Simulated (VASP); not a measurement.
# Ta6N6O (a cell with a defect) in VASP: a series of runs, part 2 of 2

VASP 6.6.1. Earlier steps stand in the parts before.

### 3 Single point, PBEsol

INCAR

```
SYSTEM = Ta6N6O
  PREC = Accurate
  ENCUT = 520
  EDIFF = 1E-6
  ISMEAR = 1
  SIGMA = 0.1
  LREAL = .False.
  LASPH = .True.
  NELM = 120
  ALGO = Normal
  ISIF = 2
  LWAVE = .False.
  LCHARG = .False.
  GGA = PS
  NBANDS = 63
  GGA_COMPAT = .False.
```

KPOINTS

```
Automatic mesh
0
Gamma
  4 4 3
  0 0 0
```

POSCAR

```
Ta6N6O
1.0
    5.1783381800     -0.0000000300      0.0000000000
   -2.5891690600      4.4845724200      0.0000000000
    0.0000000000      0.0000000000      5.7917586500
Ta N O
6 6 1
Direct
   -0.0139265414      0.0125104457     -0.0218116824
    0.3451117601      0.6790373140      0.2486174040
    0.6569155474      0.3140393081      0.2486106703
   -0.0139805968      0.0125135675      0.5190290517
    0.3345576725      0.6616809212      0.7486033625
    0.6757408239      0.3419828864      0.7486068157
    0.4079422927      0.0060572134     -0.0293549870
    0.5980296636      0.5954627928      0.0038309607
    0.0009084324      0.4053347409      0.0043287370
    0.4078956791      0.0060589973      0.5266065429
    0.5980151364      0.5954650227      0.4933824375
    0.0008781175      0.4053247065      0.4928856972
    0.0871734045     -0.1287801697      0.2486199939
```

Potentials or basis: VASP PAW PBE potentials, release 64 (Ta_pv, N, O).

Command:

```
> cat potpaw_PBE.64/Ta_pv/POTCAR potpaw_PBE.64/N/POTCAR potpaw_PBE.64/O/POTCAR > POTCAR
> mpirun -np 1 vasp_std > vasp.out
```

OUTCAR:

```text
SYSTEM = Ta6N6O
   PREC = Accurate
   ENCUT = 520
   EDIFF = 1E-6
   ISMEAR = 1
   LREAL = .False.
   LASPH = .True.
   NELM = 120
   ISIF = 2
   GGA = PS

 ion  position               nearest neighbor table
   1  0.986  0.013  0.978-  13 1.91   9 2.00   8 2.09   7 2.20   4 2.66   4 3.13   6 3.16   5 3.20
                             5 3.21   3 3.23   2 3.27   6 3.29   6 3.37   2 3.38   3 3.40   5 3.41
   2  0.345  0.679  0.249-  13 2.03  11 2.12   8 2.12   9 2.16  12 2.16   7 2.24  10 2.24   3 2.85
                             5 2.90   5 2.90   3 3.04   3 3.09   4 3.27   1 3.27   4 3.38   1 3.38
   3  0.657  0.314  0.249-  12 2.13   9 2.13   8 2.16  11 2.16   7 2.18  10 2.18  13 2.62  13 2.68
                             2 2.85   6 2.90   6 2.90   2 3.04   2 3.09   4 3.23   1 3.23   1 3.40
[... 1830 lines left out ...]
    -2.589169060  4.484572420  0.000000000     0.000000001  0.222986700  0.000000000
     0.000000000  0.000000000  5.791758650     0.000000000  0.000000000  0.172659128

 POSITION                                       TOTAL-FORCE (eV/Angst)
 -----------------------------------------------------------------------------------
      5.07383      0.05610      5.66543         0.415726      0.786354      0.256730
      0.02896      3.04519      1.43993         0.343651     -0.569207     -0.001623
      2.58863      1.40833      1.43989         0.036193      0.832312     -0.000479
      5.07354      0.05612      3.00609         0.421393      0.784737     -0.256764
      0.01925      2.96736      4.33573        -0.178260      0.484313      0.002118
      2.61376      1.53365      4.33575        -0.119447      0.235272      0.001662
      2.09678      0.02716      5.62174        -0.179352      0.514812      0.586711
      1.55505      2.67040      0.02219         0.071096      0.501158     -0.343295
     -1.04478      1.81775      0.02507        -0.033363      0.122198     -0.308532
      2.09653      0.02717      3.04998        -0.177805      0.515175     -0.589035
      1.55496      2.67041      2.85755         0.071151      0.500120      0.344141
     -1.04491      1.81771      2.85468        -0.032737      0.124539      0.308997
     -1.80432      3.90705      1.43995        -0.638246     -4.831784     -0.000631
 -----------------------------------------------------------------------------------
    total drift:                               -0.000035     -0.000613      0.000331

  FREE ENERGIE OF THE ION-ELECTRON SYSTEM (eV)
  ---------------------------------------------------
  free  energy   TOTEN  =      -147.9168714067 eV

  energy  without entropy=     -147.9193566204  energy(sigma->0) =     -147.91769981
```

stdout:

```text
POSCAR found type information on POSCAR TaN O
 POSCAR found :  3 types and      13 ions
 scaLAPACK will be used
 -----------------------------------------------------------------------------
|                                                                             |
|                                                                             |
|     You enforced a specific xc type in the INCAR file but a different       |
|     I HOPE YOU KNOW WHAT YOU ARE DOING!                                     |
|                                                                             |
 -----------------------------------------------------------------------------

 LDA part: xc-table for (Slater+PW92), standard interpolation
 POSCAR, INCAR and KPOINTS ok, starting setup
 FFT: planning ... GRIDC
 FFT: planning ... GRID_SOFT
 FFT: planning ... GRID
 WAVECAR not read
 entering main loop
```

Wall time 6.9 min (1 thread of Oxide Virtual Turin-like, shared host); peak memory 0.32 GiB.

Results:

| Property | Result |
| --- | --- |
| Free energy | -147.9169 eV |
| Pressure | 19.4 GPa |
| Largest force | 4.874 eV/Å |
| Band gap on the k mesh | 0.16 eV |

Forces on the atoms (eV/Å):
```
Ta   0.416  0.786  0.257
Ta   0.344 -0.569 -0.002
Ta   0.036  0.832  0.000
Ta   0.421  0.785 -0.257
Ta  -0.178  0.484  0.002
Ta  -0.119  0.235  0.002
N   -0.179  0.515  0.587
N    0.071  0.501 -0.343
N   -0.033  0.122 -0.309
N   -0.178  0.515 -0.589
N    0.071  0.500  0.344
N   -0.033  0.125  0.309
O   -0.638 -4.832 -0.001
```

Stress tensor (GPa, compression positive):
```
14.45 -2.81  0.00
-2.81 13.86  0.00
 0.00  0.00 29.78
```

Caveat: the PAW data sets were made with another functional, which shifts forces and pressure a little; spin-orbit coupling is left out, which moves the levels of the heavy elements.
